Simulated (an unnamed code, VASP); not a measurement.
**One calculation of MgC2, two programs**

```
Mg C
1.0
     3.08645    0.00000    0.00000
    -1.54322    2.67294    0.00000
     0.00000    0.00000    5.58527
Mg C
1 2
Direct
  0.00000 0.00000 0.50000
  0.00000 0.00000 0.16553
  0.00000 0.00000 0.83447
```

Alike in both runs: task relaxation of cell and atoms; functional PBE; k mesh 6 × 6 × 4; occupations gaussian, width 0.1 eV; no spin polarisation.

|  | VASP | unnamed code |
| --- | --- | --- |
| version | VASP 6.6.1 | unnamed code |
| potentials or method | VASP PAW PBE potentials, release 64 (Mg_sv, C), cutoff 840 eV | scalar-relativistic, plane waves, PAW |
| valence electrons in the cell | 18 | 18 |

```csv
,VASP,unnamed code,unnamed code less VASP
"gap on the k mesh at the Fermi level, each at its own relaxed structure (eV)",1.94,3.48,+1.542
relaxed volume (Å³/atom),26.86,46.37,+19.507
relaxed length of the cell vector where the two differ most in proportion (Å),4.213,5.520,+1.3064
```

One of these differences is far larger than is usual between the two programs; its cause wasn't traced.

Noted on VASP's run: the volume moved by over 15 %.

Time and hardware:

|  | VASP | unnamed code |
| --- | --- | --- |
| wall time | not given | 39 s |
| run on | 1 core | 1 thread |
| processor | Intel Xeon Platinum 8259CL (Skylake/Cascade Lake) | Arm Neoverse V1 |
| launch command | `mpirun -np 1 vasp_std > vasp.out` | `dft run input.yaml --threads 1 --pin off --max-ram 2048MiB --backend cpu --events-out ev --progress --plain --runs-dir out` |

Each run was timed once on a host shared with other jobs, which can slow it. The unnamed code's time covers its whole relaxation, of 27 steps. The unnamed code was a development build.
